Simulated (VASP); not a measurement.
A run of VASP 6.6.1 is set up as follows.

File INCAR:

```
SYSTEM = Hf2ZrC3
PREC = Accurate
ENCUT = 600
EDIFF = 1E-6
ISMEAR = 0
SIGMA = 0.2
LREAL = .False.
LASPH = .True.
NELM = 120
ALGO = Normal
ISIF = 2
LWAVE = .False.
LCHARG = .False.
GGA = PE
NBANDS = 31
GGA_COMPAT = .False.
```

The input KPOINTS:

```
Automatic mesh
0
Gamma
  4 4 3
  0 0 0
```

File POSCAR:

```
Hf2ZrC3
1.0
    4.3866778785      0.0000000000      0.0000000000
    0.0000000000      4.3866778785      0.0000000000
    0.0000000000      0.0000000000      5.4593387756
Zr Hf C
1 2 3
Direct
    0.0000000000      0.0000000000      0.5000000000
    0.5000000000      0.5000000000      0.0000000000
    0.5000000000      0.5000000000      0.5000000000
    0.0000000000      0.5000000000      0.5000000000
    0.5000000000      0.0000000000      0.5000000000
    0.0000000000      0.0000000000      0.0000000000
```

Potentials or basis: VASP PAW PBE potentials, release 64 (Zr_sv, Hf_pv, C).

Launch:

```bash
$ cat potpaw_PBE.64/Zr_sv/POTCAR potpaw_PBE.64/Hf_pv/POTCAR potpaw_PBE.64/C/POTCAR > POTCAR
$ mpirun -np 1 vasp_std > vasp.out
```

Q: Predict the band gap on the k mesh.

A: Zero (bands 22 and 23 overlap by 0.86 eV).

Q: What does it give for the pressure?

A: 0.1 GPa.

Stress tensor (GPa, compression positive):
```
 0.21  0.00  0.00
 0.00  0.21  0.00
 0.00  0.00 -0.23
```

Caveat: the k points lie up to 0.38 Å⁻¹ apart, too coarse for converged energies and pressures of a metal; spin-orbit coupling is left out, which moves the levels of the heavy elements.

Timing: the PBE single point behind this (6 atoms in its input) took 53 s (wall time) on one MPI rank of Intel Xeon 8481C. The host was shared, so the time is rough.
